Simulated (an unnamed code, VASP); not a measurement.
## ScPtCl4: VASP beside the unnamed code

```
Sc Pt Cl
1.0
     4.47445    0.00000    0.00000
     0.00000    4.47445    0.00000
     0.00000    0.00000    6.41901
Sc Pt Cl
1 1 4
Direct
  0.50000 0.50000 0.50000
  0.00000 0.00000 0.00000
  0.50000 0.00000 0.25882
  0.00000 0.50000 0.74118
  0.50000 0.00000 0.74118
  0.00000 0.50000 0.25882
```

Alike in both runs: functional PBE; k mesh 4 × 4 × 4; occupations gaussian, width 0.1 eV; no spin polarisation.

The unnamed code relaxed the structure, and its values are those at the end. VASP's run is a single point on that final structure, the one shown.

```csv
,VASP,unnamed code
version,VASP 6.6.1,unnamed code
potentials or method,"VASP PAW PBE potentials, release 64 (Sc_sv, Pt, Cl)","scalar-relativistic, plane waves, PAW"
plane-wave cutoff (eV),520,420
valence electrons in the cell,49,57
```

|  | VASP | unnamed code | unnamed code less VASP |
| --- | --- | --- | --- |
| gap on the k mesh at the Fermi level (eV) | none | none | - |
| pressure (GPa) | -0.1 | 0.0 | +0.02 |
| rms of the force components (eV/Å) | 0.002 | 0.007 | +0.0051 |

A gap of «none» marks a metal or a gap that the smearing closes. With one functional, cell and mesh, what is left measures potentials, basis and numerics. VASP's potentials hold 49 valence electrons a cell and the unnamed code's 57, so a difference there can come from the potentials and not from the codes.

Spin-orbit coupling is off throughout.

Cost of the runs:

- unnamed code: 29 s of wall time on 1 thread of an Arm Neoverse V1, started by `dft run input.yaml --threads 1 --pin off --max-ram 2048MiB --backend cpu --events-out ev --progress --plain --runs-dir out`.

Each run was timed once on a shared host, so it is rough. The unnamed code's time covers its whole relaxation, of 5 steps. The unnamed code was a development build. These times show the scale of the cost.
